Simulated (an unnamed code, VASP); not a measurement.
## Two plane-wave programs on BP

File INCAR:

```
SYSTEM = BP
  PREC = Accurate
  ENCUT = 500
  EDIFF = 1E-6
  ISMEAR = 0
  SIGMA = 0.1
  LREAL = .FALSE.
  LASPH = .TRUE.
  NELM = 120
  ALGO = Normal
  ISIF = 2
  LWAVE = .FALSE.
  LCHARG = .FALSE.
  GGA = PE
  NBANDS = 16
  GGA_COMPAT = .FALSE.
```

File KPOINTS:

```
Automatic mesh
0
G
  6 4 6
  0 0 0
```

Contents of POSCAR:

```
BP
1.0
    3.1645438363      0.0000000000      0.0000000000
    0.0000000000      4.4753407433      0.0000000000
    0.0000000000      0.0000000000      3.2578266773
B P
2 2
Direct
    0.0000000000      0.0000000000      0.0000000000
    0.5000000000      0.5000000000      0.5000121000
    0.5000000000      0.2500000000      0.0000000000
    0.0000000000      0.7500000000      0.5000121000
```

Input for the unnamed code:

```yaml
crystal:
  lattice:
    - [3.1645437898, 0.0, 0.0]
    - [0.0, 4.4753406776, 0.0]
    - [0.0, 0.0, 3.2578265474]
  atoms:
    - { symbol: B, position: [0.0, 0.0, 0.0] }
    - { symbol: P, position: [0.5, 0.25, 0.0] }
    - { symbol: B, position: [0.5, 0.5, 0.5000121] }
    - { symbol: P, position: [0.0, 0.75, 0.5000121] }
basis:
  ecutwfc: 420
kpoints:
  mp_grid: { grid: [6, 4, 6] }
hamiltonian:
  xc: pbe
  pseudopotentials: { kind: paw, paw: { folder: soft_1 } }
scf:
  occupations: { method: gaussian, width: 0.1 }
output:
  forces: true
  stress: true
  eigenvalues: true
```

Alike in both runs: task single point; functional PBE; k mesh 6 × 4 × 6; occupations gaussian, width 0.1 eV; no spin polarisation.

|  | VASP | unnamed code |
| --- | --- | --- |
| version | VASP 6.6.1 | unnamed code |
| potentials or method | VASP PAW PBE potentials, release 64 (B, P), cutoff 500 eV | scalar-relativistic, plane waves, PAW |
| valence electrons in the cell | 16 | 16 |

The unnamed code gave:

| Quantity | Value |
| --- | --- |
| gap on the k mesh at the Fermi level (eV) | 0.96 |
| least direct gap on the mesh (eV) | 0.96 |
| pressure (GPa) | 3.5 |
| rms of the force components (eV/Å) | 0.134 |

**Question.** What did VASP give for the same quantities?

**Answer.** gap on the k mesh at the Fermi level (eV): 0.96; least direct gap on the mesh (eV): 0.96; pressure (GPa): 3.2; rms of the force components (eV/Å): 0.133.

The functional is the same, so the differences come from potentials, cutoffs and numerics. The unnamed code's warnings: structure snapped to symmetry.

Cost of the runs:

|  | unnamed code | VASP |
| --- | --- | --- |
| wall time | 1.8 s | not given |
| run on | 8 threads | 1 core |
| processor | Intel Xeon at 2.5 GHz (Skylake/Cascade Lake) | Intel Xeon Platinum 8375C (Ice Lake) |
| launch command | `dft run input.yaml --threads 8 --pin off --max-ram 22528MiB --backend cpu --events-out ev --progress --plain --runs-dir out` | `mpirun -np 1 vasp_std > vasp.out` |

Each run was timed once on a shared host, so it is rough. A run may also have computed things that aren't shown. The unnamed code was a development build.
